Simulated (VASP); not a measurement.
Runs of VASP 6.6.1 on Lu. Symmetry: P6_3/mmc, No. 194, hexagonal system. Conventional cell: a = 3.518 Å, b = 3.518 Å, c = 5.446 Å, α = 90.00°, β = 90.00°, γ = 120.00°. Within 4.5 Å of Lu (site symmetry -6m2) lie 12 Lu at 3.40 to 3.52 Å. 

```tsv
task	level	spin	smearing	gap on the mesh (eV)	pressure (GPa)
single point	PBE	off	fermi-dirac 0.03 eV	none	(a)
electric field gradients	LDA	off	fermi-dirac 0.03 eV	none	-5.0
electric field gradients	PBEsol	off	fermi-dirac 0.03 eV	none	-2.6
electric field gradients	LDA	collinear	tetrahedron	none	-5.0
electric field gradients	PBE	off	fermi-dirac 0.03 eV	none	0.0
```

Alike in all rows: potentials or basis VASP PAW PBE potentials, release 64 (Lu); cell as given; k mesh 12 × 12 × 7; cutoff (eV) 520.

Task: Estimate the missing entries.

Result: (a) 0.3.

Caveats: spin-orbit coupling is left out, which moves the levels of the heavy elements; the PAW data sets were made with another functional, which shifts forces and pressure a little (at least some runs); the cell stands under tension (at least some runs); tetrahedron occupations give inexact forces and stress in metals (at least some runs).

A k mesh can miss the band edges, and the runs leave out spin-orbit coupling on Lu.

A gap of «none» marks levels without a gap at the run's occupations.

Run times: 5 timed runs behind this (inputs of 2 atoms) took 98 s to 9.6 min of wall time each (median 2.1 min), on one MPI rank of Intel Xeon Platinum 8259CL (Skylake/Cascade Lake). For example: PBE single point, 98 s. Launch command: `mpirun -np 1 vasp_std > vasp.out`. The hosts were shared with other jobs, which can slow a run.
